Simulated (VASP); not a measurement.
A run of VASP 6.6.1 is set up as follows.

File INCAR:

```
SYSTEM = MnO
  ALGO = Normal
  EDIFF = 1E-6
  ENCUT = 700
  GGA = PS
  GGA_COMPAT = .False.
  ISIF = 2
  ISMEAR = 0
  ISPIN = 2
  LASPH = .True.
  LCHARG = .True.
  LELF = .True.
  LMAXMIX = 4
  LORBIT = 11
  LREAL = .False.
  LVHAR = .True.
  LWAVE = .False.
  MAGMOM = 4.2 0.23
  NBANDS = 22
  NELM = 200
  PREC = Accurate
  SIGMA = 0.1
```

File KPOINTS:

```
k-points
0
Gamma
  16 16 16
  0 0 0
```

File POSCAR:

```
MnO
1.0
    0.0000000000      2.0789604527      2.0789604527
    2.0789604527      0.0000000000      2.0789604527
    2.0789604527      2.0789604527      0.0000000000
Mn O
1 1
Direct
    0.0000000000      0.0000000000      0.0000000000
    0.5000000000      0.5000000000      0.5000000000
```

Potentials or basis: VASP PAW PBE potentials, release 64 (Mn_sv, O).

Run with:

```sh
$ cat potpaw_PBE.64/Mn_sv/POTCAR potpaw_PBE.64/O/POTCAR > POTCAR
$ mpirun -np 1 vasp_std > vasp.out
```

(1) Predict the net moment.

(2) Predict the pressure.

Answers

(1) 4.02 μB per cell.

(2) 18.0 GPa.

Caveat: the cell stands under pressure; the PAW data sets were made with another functional, which shifts forces and pressure a little; a cell with one magnetic atom can't hold antiferromagnetic order, which such compounds often take.

Cost: the PBEsol single point behind this (2 atoms in its input) needed 4.1 min (wall time) on one MPI rank of Intel Xeon Platinum 8259CL (Skylake/Cascade Lake). The host was shared with other jobs.
